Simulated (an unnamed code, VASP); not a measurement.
# One calculation of ZnSnP2, two programs

File INCAR:

```
ALGO     = Normal         # electronic algorithm
EDIFF    = 1E-6           # SCF threshold, eV
ENCUT    = 500            # plane-wave cutoff, eV
GGA      = PS             # functional
GGA_COMPAT= False        
ISIF     = 2              # what is computed and relaxed
ISMEAR   = 0              # smearing method
LASPH    = True           # aspherical terms in the spheres
LCHARG   = False          # write CHGCAR
LREAL    = False          # projectors in reciprocal space
LWAVE    = False          # write WAVECAR
NBANDS   = 46             # bands
NELM     = 120            # most SCF steps
PREC     = Accurate       # precision mode
SIGMA    = 0.05           # smearing width, eV
```

The input KPOINTS:

```
k-points
0
Gamma
  8 8 8
```

File POSCAR:

```
ZnSnP2
1.0
   -2.8105826831      2.8105826831      5.9228000000
    2.8105826831     -2.8105826831      5.9228000000
    2.8105826831      2.8105826831     -5.9228000000
Zn Sn P
2 2 4
Direct
    0.7500000000      0.2500000000      0.5000000000
    0.0000000000      0.0000000000      0.0000000000
    0.2500000000      0.7500000000      0.5000000000
    0.5000000000      0.5000000000      0.0000000000
    0.3750000000      0.3504879709      0.4754879709
    0.6495120291      0.1250000000      0.0245120291
    0.1004879709      0.6250000000      0.9754879709
    0.8750000000      0.8995120291      0.5245120291
```

Input for the unnamed code:

```yaml
crystal:
  lattice:
    - [-2.8105826831, 2.8105826831, 5.9228]
    - [2.8105826831, -2.8105826831, 5.9228]
    - [2.8105826831, 2.8105826831, -5.9228]
  atoms:
    - { symbol: Zn, position: [0.75, 0.25, 0.5] }
    - { symbol: Zn, position: [0.0, 0.0, 0.0] }
    - { symbol: Sn, position: [0.25, 0.75, 0.5] }
    - { symbol: Sn, position: [0.5, 0.5, 0.0] }
    - { symbol: P, position: [0.375, 0.3504879709, 0.4754879709] }
    - { symbol: P, position: [0.6495120291, 0.125, 0.0245120291] }
    - { symbol: P, position: [0.1004879709, 0.625, 0.9754879709] }
    - { symbol: P, position: [0.875, 0.8995120291, 0.5245120291] }
basis:
  ecutwfc: 520.0
kpoints:
  mp_grid: { grid: [8, 8, 8] }
hamiltonian:
  xc: pbesol
scf:
  occupations: { method: gaussian, width: 0.05 }
output:
  forces: true
  stress: true
  eigenvalues: true
```

Alike in both runs: task single point; functional PBEsol; k mesh 8 × 8 × 8; occupations gaussian, width 0.05 eV; no spin polarisation.

|  | VASP | unnamed code |
| --- | --- | --- |
| version | VASP 6.6.1 | unnamed code |
| potentials or method | VASP PAW PBE potentials, release 64 (Zn, Sn_d, P) | scalar-relativistic, plane waves, PAW |
| plane-wave cutoff (eV) | 500 | 520 |
| valence electrons in the cell | 72 | 72 |

|  | VASP | unnamed code | unnamed code less VASP |
| --- | --- | --- | --- |
| gap on the k mesh at the Fermi level (eV) | 0.45 | 0.44 | -0.010 |
| least direct gap on the mesh (eV) | 0.45 | 0.44 | -0.010 |
| pressure (GPa) | -3.2 | -3.3 | -0.04 |
| traceless stress, the component that is largest in VASP (GPa) | -1.94 | -1.95 | -0.007 |
| rms of the force components (eV/Å) | 0.021 | 0.014 | -0.0076 |

VASP's potentials were made for PBE, not for PBEsol. Atom by atom the forces differ by 0.008 eV/Å (rms over components). The functional is the same, so the differences come from potentials, cutoffs and numerics.

Time and hardware:

- unnamed code: 21 s of wall time on 2 threads of an Intel Xeon 6975P-C (Granite Rapids), started by `dft run input.yaml --threads 2 --pin off --max-ram 4096MiB --backend cpu --events-out ev --progress --plain --runs-dir out`.

Each time is that of a single run on a shared host, so it is rough. A run may also have computed things that aren't shown. The unnamed code was a development build.
